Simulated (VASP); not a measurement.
Crystal: AlInSb2.

```
In Sb Al
1.0
     3.26004   -3.26004    0.00000
     0.00000    0.00000    6.52008
    -3.10130   -3.10130    0.00000
In Sb Al
1 2 1
Direct
  0.99708 0.02474 0.98336
  0.97759 0.26587 0.50308
  0.52365 0.75958 0.98627
  0.49245 0.50213 0.55789
```

Base run:

- Program: VASP 6.6.1
- Functional: PBEsol
- Potentials or basis: VASP PAW PBE potentials, release 64 (In_d, Sb, Al)
- Cutoff: 400 eV
- k mesh: 4 × 3 × 4
- Occupations: fermi-dirac, width 0.05 eV
- Spin: no spin polarisation

Its results: pressure 0.1 GPa; largest force 1.790 eV/Å.

Problem. The run is repeated on the same cell with these changes: k mesh from 4 × 3 × 4, through Γ to 1 × 1 × 1, shifted; dispersion from none to D4. What comes out?

Solution. Pressure -11.6 GPa; largest force 2.387 eV/Å.

Several settings changed at once.

Caveats: some runs use coarse meshes; the PAW data sets were made with another functional, which shifts forces and pressure a little.

Wall times with 4 atoms in the input: PBEsol+D4 single point, 4.6 s; PBEsol single point, 45 s. They ran on one MPI rank of Intel Xeon 8481C. Launch command: `mpirun -np 1 vasp_std > vasp.out`. The times give a sense of scale, and aren't a controlled comparison. The hosts were shared with other jobs.
